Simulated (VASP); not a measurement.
Here is a VASP 6.6.1 calculation.

INCAR

```
PREC     = Accurate       # precision mode
ENCUT    = 520            # plane-wave cutoff, eV
EDIFF    = 1E-6           # SCF threshold, eV
ISMEAR   = 0              # smearing method
SIGMA    = 0.1            # smearing width, eV
LREAL    = False          # projectors in reciprocal space
LASPH    = True           # aspherical terms in the spheres
NELM     = 60             # most SCF steps
ALGO     = Fast           # electronic algorithm
ISIF     = 2              # what is computed and relaxed
LWAVE    = False          # write WAVECAR
LCHARG   = True           # write CHGCAR
GGA      = PE             # functional
LELF     = True           # ELF
LVHAR    = True         
NBANDS   = 38             # bands
```

KPOINTS

```
regular mesh
0
Gamma
  12 12 6
```

The input POSCAR:

```
AlCu5
1.0
    3.0117766000      0.0000000000      0.0000000000
    0.0000000000      3.0117766000      0.0000000000
    0.0000000000      0.0000000000      8.2045450000
Al Cu
1 5
Direct
    0.0000000000      0.0000000000      0.5000000000
    0.0000000000      0.0000000000      0.8368130000
    0.5000000000      0.5000000000      0.6713940000
    0.5000000000      0.5000000000      0.3286060000
    0.0000000000      0.0000000000      0.1631870000
    0.5000000000      0.5000000000      0.0000000000
```

Potentials or basis: VASP PAW PBE potentials, release 64 (Al, Cu).

Launch:

```bash
$ cat potpaw_PBE.64/Al/POTCAR potpaw_PBE.64/Cu/POTCAR > POTCAR
$ mpirun -np 1 vasp_std > vasp.out
```

What does it give for the largest force?

0.004 eV/Å.

What does it give for the band gap on the k mesh?

Zero (bands 29 and 30 overlap by 2.82 eV).

Stress tensor (GPa, compression positive):
```
0.57 0.00 0.00
0.00 0.57 0.00
0.00 0.00 0.72
```

The PBE single point behind this (6 atoms in its input) needed 8.7 min on one MPI rank of Intel Xeon 8259CL. The host was shared, so the time is rough.
